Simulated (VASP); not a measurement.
# Si18N24O (a cell with a defect) in VASP: a series of runs, part 3 of 3

VASP 6.6.1. The steps go on from the part before.

## Step 6: Single point, PBE

The input, INCAR:

```
PREC = Accurate
ENCUT = 520
EDIFF = 1E-6
ISMEAR = -1
SIGMA = 0.01
LREAL = Auto
LASPH = True
NELM = 120
ALGO = Normal
ISIF = 2
LWAVE = False
LCHARG = True
GGA = PE
LELF = True
LVHAR = True
NBANDS = 126
NELECT = 200.0
GGA_COMPAT = False
ISYM = -1
```

The input, KPOINTS:

```
explicit points
1
Reciprocal
  0.25000000   0.25000000   0.25000000 1
```

The input, POSCAR:

```
Si18N24O
1.0
    7.6633883300      0.0000000000      0.0000000000
   -3.8316941700      6.6366889800      0.0000000000
    0.0000000000      0.0000000000      8.7784169900
Si N O
18 24 1
Direct
    0.2375005804      0.8346692178      0.2498967641
    0.4060511478      0.2333392456      0.0845461090
    0.8253165233      0.5947515413      0.0918949283
    0.1728936399      0.4065953683      0.2518489384
    0.5874306630      0.7689949032      0.2512369830
    0.7667360940      0.1735131786      0.0854552707
    0.1958768017      0.8394083280      0.5735653713
    0.4199842796      0.2444768777      0.4172229463
    0.8521317656      0.6522983091      0.4339717519
    0.1745877036      0.4183432444      0.5839894603
    0.5853725257      0.7721023262      0.5821909583
    0.7647981439      0.1862398560      0.4186670563
    0.2272562026      0.8247692511      0.9137131454
    0.3987257007      0.2299833553      0.7505448884
    0.8192380090      0.5819668530      0.7558565522
    0.1732149945      0.4069249001      0.9178761967
    0.5931201164      0.7666446349      0.9161681439
    0.7675759098      0.1733599395      0.7510314226
    0.3286144859      0.6674581276      0.2428190644
    0.6660199694      0.3333461922      0.0868622442
    0.9739058463      0.6802277481      0.2524344654
    0.3017461458      0.9728610184      0.0790361179
    0.6668402304      0.6991864488      0.0850240995
    0.3273938212      0.2994654422      0.2494117108
    0.0290835329      0.3303263128      0.0840381587
    0.7044009160      0.0324871334      0.2513969207
    0.3283118341      0.6779473942      0.5851814747
    0.6781999221      0.3558575680      0.4170159613
    0.9639787814      0.6095791158      0.6028258860
    0.3429889971      0.9850924188      0.4095827305
    0.6373820095      0.6816530070      0.4159281798
    0.3319650905      0.3066514050      0.5843906716
    0.0312145446      0.3328903926      0.4165198582
    0.7004438094      0.0353772793      0.5843782547
    0.3323318754      0.6678892160      0.9158592044
    0.6561093092      0.3231148855      0.7612129849
    0.9646971468      0.6649139373      0.9234242357
    0.2842451523      0.9698135651      0.7500070921
    0.6703853476      0.7002561087      0.7494965217
    0.3305079114      0.3039087723      0.9193745306
    0.0305174315      0.3231168443      0.7539002770
    0.7004154995      0.0282321502      0.9185811074
    0.0064121098     -0.1004335147      0.4928485403
```

Potentials or basis: VASP PAW PBE potentials, release 64 (Si, N, O).

Started as:

```sh
$ cat potpaw_PBE.64/Si/POTCAR potpaw_PBE.64/N/POTCAR potpaw_PBE.64/O/POTCAR > POTCAR
$ mpirun -np 1 vasp_std > vasp.out
```

OUTCAR:

```text
PREC = Accurate
   ENCUT = 520
   EDIFF = 1E-6
   ISMEAR = -1
   LREAL = Auto
   LASPH = True
   NELM = 120
   ISIF = 2
   GGA = PE
   NELECT = 200.0
   ISYM = -1

 ion  position               nearest neighbor table
   1  0.238  0.835  0.250-  30 1.74  19 1.74  21 1.76  22 1.76   7 2.86  13 2.95   5 2.97   9 3.03
                             2 3.03   4 3.06   3 3.08   8 3.10
   2  0.406  0.233  0.085-  24 1.74  20 1.74  22 1.74  40 1.74   8 2.92  14 2.93   3 3.02   6 3.02
                             1 3.03  16 3.08   4 3.08  13 3.10
   3  0.825  0.595  0.092-  21 1.72  37 1.74  20 1.75  23 1.76  15 2.95   2 3.02   9 3.03   6 3.03
                             1 3.08   5 3.08  13 3.10  17 3.10
   4  0.173  0.407  0.252-  33 1.72  19 1.74  24 1.75  25 1.76  10 2.92  16 2.93   5 3.00   1 3.06
                             6 3.07   2 3.08  12 3.08   8 3.10
   5  0.587  0.769  0.251-  31 1.71  19 1.73  26 1.75  23 1.76  11 2.91  17 2.94   1 2.97   4 3.00
                             9 3.05   6 3.06   3 3.08  12 3.14
   6  0.767  0.174  0.085-  26 1.73  20 1.74  25 1.75  42 1.75  12 2.93  18 2.94   2 3.02   3 3.03
                             5 3.06   4 3.07  16 3.08  17 3.09
   7  0.196  0.839  0.574-  38 1.78  29 1.79  30 1.83  43 1.87  27 1.96   9 2.59   1 2.86  13 3.00
[... 244 lines left out ...]
      2     -10.9421      2.00000
      3     -10.5990      2.00000
      4     -10.4006      2.00000
      5     -10.1947      2.00000
      6      -9.9181      2.00000
[... 104 lines left out ...]
    111      12.4071      0.00000
    112      12.5516      0.00000
 [bands above 112 left out]

------------------------ aborting loop because EDIFF is reached ----------------------------------------

  FORCE on cell =-STRESS in cart. coord.  units (eV):
  Direction    XX          YY          ZZ          XY          YZ          ZX
  --------------------------------------------------------------------------------------
  -------------------------------------------------------------------------------------
  Total       21.3759161     21.3903609     21.7926480      5.9632611     -3.3481961     -3.0726004
  in kB       76.7090869     76.7609230     78.2045606     21.3996121    -12.0152543    -11.0262581
  external PRESSURE =      77.2248569 kB  Pullay stress =       0.0000000 kB

 VOLUME and BASIS-vectors are now :
 -----------------------------------------------------------------------------
  energy-cutoff  :      520.00
  volume of cell :      446.47
      direct lattice vectors                 reciprocal lattice vectors
     7.663388330  0.000000000  0.000000000     0.130490582  0.075338772  0.000000000
    -3.831694170  6.636688980  0.000000000     0.000000000  0.150677545  0.000000000
     0.000000000  0.000000000  8.778416990     0.000000000  0.000000000  0.113915755

 POSITION                                       TOTAL-FORCE (eV/Angst)
 -----------------------------------------------------------------------------------
     -1.37814      5.53944      2.19370         0.056182      0.019338     -0.020376
      2.21764      1.54860      0.74218         0.014497      0.016086     -0.017394
      4.04581      3.94718      0.80669         0.008263      0.003897     -0.010271
     -0.23300      2.69845      2.21083        -0.001775      0.014171     -0.008408
      1.55516      5.10358      2.20546         0.035361      0.026127      0.020700
      5.21095      1.15155      0.75016         0.001272      0.022076     -0.015910
[... 35 lines left out ...]
      5.25938      0.18737      8.06369        -0.011187     -0.001688      0.004359
     -3.39773      5.97014      4.32643         0.629650     -0.091101      0.257729
 -----------------------------------------------------------------------------------
    total drift:                               -0.014792     -0.004487      0.000102

  FREE ENERGIE OF THE ION-ELECTRON SYSTEM (eV)
  ---------------------------------------------------
  free  energy   TOTEN  =      -331.5240879495 eV

  energy  without entropy=     -331.5240879495  energy(sigma->0) =     -331.52408795
```

OSZICAR:

```text
N       E                     dE             d eps       ncg     rms          rms(c)
DAV:   1     0.100668950388E+04    0.10067E+04   -0.10050E+05   252   0.148E+03
DAV:   2    -0.293397688738E+03   -0.13001E+04   -0.12628E+04   314   0.310E+02
DAV:   3    -0.381444436599E+03   -0.88047E+02   -0.87433E+02   296   0.860E+01
DAV:   4    -0.383484021389E+03   -0.20396E+01   -0.20305E+01   320   0.132E+01
DAV:   5    -0.383532916926E+03   -0.48896E-01   -0.48832E-01   296   0.202E+00    0.505E+01
DAV:   6    -0.331826295020E+03    0.51707E+02   -0.21219E+02   288   0.348E+01    0.221E+01
DAV:   7    -0.331684685873E+03    0.14161E+00   -0.92115E+00   320   0.811E+00    0.107E+01
DAV:   8    -0.331523115958E+03    0.16157E+00   -0.58739E-01   304   0.243E+00    0.379E+00
DAV:   9    -0.331516136553E+03    0.69794E-02   -0.12954E-01   304   0.137E+00    0.561E-01
DAV:  10    -0.331521093685E+03   -0.49571E-02   -0.28067E-02   296   0.522E-01    0.453E-01
DAV:  11    -0.331522890246E+03   -0.17966E-02   -0.47508E-03   288   0.228E-01    0.232E-01
DAV:  12    -0.331523925201E+03   -0.10350E-02   -0.15776E-03   304   0.138E-01    0.492E-02
DAV:  13    -0.331524039676E+03   -0.11448E-03   -0.36555E-04   320   0.626E-02    0.244E-02
DAV:  14    -0.331524067118E+03   -0.27443E-04   -0.53073E-05   304   0.248E-02    0.128E-02
DAV:  15    -0.331524079818E+03   -0.12699E-04   -0.14596E-05   312   0.126E-02    0.660E-03
DAV:  16    -0.331524087421E+03   -0.76036E-05   -0.83545E-06   264   0.805E-03    0.295E-03
DAV:  17    -0.331524087950E+03   -0.52826E-06   -0.10463E-06   224   0.334E-03
   1 F= -.33152409E+03 E0= -.33152409E+03  d E =-.215981E-10
```

stdout:

```text
POSCAR found type information on POSCAR SiN O
 POSCAR found :  3 types and      43 ions
 scaLAPACK will be used
 LDA part: xc-table for (Slater+PW92), standard interpolation
 POSCAR, INCAR and KPOINTS ok, starting setup
 FFT: planning ... GRIDC
 FFT: planning ... GRID_SOFT
 FFT: planning ... GRID
 WAVECAR not read
 entering main loop
 the old and the new charge density differ
 old charge density:   198.00000 new  200.00000
    0.505E+01
```

Wall time 3 min (1 thread of Intel Xeon Platinum 8259CL at 2.50GHz (Skylake/Cascade Lake), shared host); peak memory 0.53 GiB.

Results:

| Property | Result |
| --- | --- |
| Free energy | -331.5241 eV |
| Largest force | 0.686 eV/Å |

Forces in eV/Å, atoms in the order of the input:
```
Si   0.056  0.019 -0.020
Si   0.014  0.016 -0.017
Si   0.008  0.004 -0.010
Si  -0.002  0.014 -0.008
Si   0.035  0.026  0.021
Si   0.001  0.022 -0.016
Si  -0.333  0.086 -0.070
Si  -0.041  0.012 -0.014
Si   0.091 -0.295 -0.007
Si  -0.159  0.049 -0.001
Si  -0.207 -0.044  0.067
Si  -0.004 -0.024 -0.012
Si  -0.019  0.012 -0.050
Si  -0.040  0.014 -0.021
Si  -0.036 -0.041 -0.003
Si   0.000  0.006  0.001
Si  -0.023  0.001  0.021
Si  -0.004  0.000  0.011
N    0.037  0.008  0.031
N    0.005  0.012 -0.002
N    0.026 -0.004  0.020
N   -0.014  0.010 -0.027
N    0.020  0.013  0.019
N    0.017  0.063 -0.012
N   -0.005  0.013 -0.004
N    0.001  0.003 -0.015
N   -0.165  0.056 -0.051
N   -0.020  0.027 -0.026
N    0.082 -0.285  0.027
N    0.094  0.077 -0.085
N    0.165  0.262  0.099
N   -0.048  0.057 -0.025
N   -0.014 -0.059 -0.038
N    0.070 -0.012 -0.005
N   -0.019  0.011 -0.001
N   -0.042 -0.029  0.005
N   -0.032  0.010 -0.034
N   -0.080  0.015 -0.029
N   -0.043 -0.018 -0.014
N    0.003  0.033  0.003
N    0.003 -0.048  0.033
N   -0.011 -0.002  0.004
O    0.630 -0.091  0.258
```

Levels at points of the mesh, in eV from the Fermi level:
| k point | band 98 | band 99 | band 100 | band 101 | band 102 | band 103 |
| --- | --- | --- | --- | --- | --- | --- |
| (0.25, 0.25, 0.25) | -1.03 | -0.72 | -0.24 | 3.67 | 3.96 | 4.03 |

Caveat: the cell carries a net charge on a neutralising background, which shifts energy and pressure; the cell is charged against a uniform background, so pressure and absolute levels hang on convention.
